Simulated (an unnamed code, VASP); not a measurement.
# GdO in VASP and in the unnamed code

The input POSCAR:

```
GdO
1.0
    0.0000000000      2.7355303903      2.7355303903
    2.7355303903      0.0000000000      2.7355303903
    2.7355303903      2.7355303903      0.0000000000
Gd O
1 1
Direct
    0.0000000000      0.0000000000      0.0000000000
    0.7500000000      0.7500000000      0.7500000000
```

The input INCAR.step1:

```
SYSTEM = GdO
  PREC = Accurate
  ENCUT = 520
  EDIFF = 1E-5
  ISMEAR = -1
  SIGMA = 0.05
  LREAL = .FALSE.
  LASPH = .TRUE.
  NELM = 150
  ALGO = Normal
  ISIF = 2
  LWAVE = .TRUE.
  LCHARG = .FALSE.
  ISPIN = 2
  MAGMOM = 7 0
  LORBIT = 11
  LMAXMIX = 6
  GGA = PE
  NBANDS = 23
```

INCAR.step2

```
SYSTEM = GdO
  PREC = Accurate
  ENCUT = 520
  EDIFF = 1E-7
  ISMEAR = -1
  SIGMA = 0.05
  LREAL = .FALSE.
  LASPH = .TRUE.
  NELM = 150
  ALGO = Normal
  ISIF = 2
  LWAVE = .FALSE.
  LCHARG = .FALSE.
  ISPIN = 2
  MAGMOM = 7 0
  LORBIT = 11
  LMAXMIX = 6
  GGA = PE
  LHFCALC = .TRUE.
  AEXX = 0.25
  PRECFOCK = Normal
  ISTART = 1
  NBANDS = 23
```

The input KPOINTS:

```
regular mesh
0
G
  4 4 4
  0 0 0
```

File input.yaml:

```yaml
crystal:
  lattice:
    - [0.0, 2.7355303903, 2.7355303903]
    - [2.7355303903, 0.0, 2.7355303903]
    - [2.7355303903, 2.7355303903, 0.0]
  atoms:
    - { symbol: Gd, position: [0.0, 0.0, 0.0], spin: 7.0 }
    - { symbol: O, position: [0.75, 0.75, 0.75] }
hamiltonian:
  xc: pbe0
  pseudopotentials: { kind: paw }
magnetization:
  spin_polarized: true
kpoints:
  mp_grid: { grid: [4, 4, 4] }
scf:
  occupations: { method: fermi_dirac, width: 0.05 }
output:
  forces: true
  stress: true
  eigenvalues: true
```

Alike in both runs: task single point; functional PBE0; k mesh 4 × 4 × 4; occupations fermi-dirac, width 0.05 eV; collinear spin.

|  | VASP | unnamed code |
| --- | --- | --- |
| version | VASP 6.6.1 | unnamed code |
| potentials or method | VASP PAW PBE potentials, release 64 (Gd, O) | unnamed-code PAW |
| plane-wave cutoff (eV) | 520 | 420 |
| valence electrons in the cell | 24 | 24 |

|  | VASP | unnamed code | unnamed code less VASP |
| --- | --- | --- | --- |
| gap on the k mesh at the Fermi level (eV) | none | none | - |
| pressure (GPa) | -5.8 | -6.1 | -0.27 |
| net moment per atom (μB) | 3.98 | 3.02 | -0.969 |
| size of the moment on the site where the two differ most (μB) | 7.06 | 6.75 | -0.306 |

The net moments are unlike, so the other rows may belong to different states. Site moments also hang on the region over which each program counts them. A gap of «none» marks a metal or a gap that the smearing closes.

The k mesh is coarse, so the values compare programs but aren't converged. Neither program's run includes spin-orbit coupling. Noted on the unnamed code's run: the magnetic or orbital state may not be the lowest.

Time and hardware:

|  | VASP | unnamed code |
| --- | --- | --- |
| wall time | not given | 101 s |
| run on | 1 core | 2 threads |
| processor | Intel Xeon 8259CL | Intel Xeon at 2.5 GHz (Skylake/Cascade Lake) |
| launch command | `mpirun -np 1 vasp_std > vasp.out` | `dft run input.yaml --threads 2 --pin off --max-ram 5632MiB --backend cpu --events-out ev --progress --plain --runs-dir out` |

Each run was timed once on a host shared with other jobs, which can slow it. A run may also have computed things that aren't shown. The unnamed code was a development build. These times show the scale of the cost.
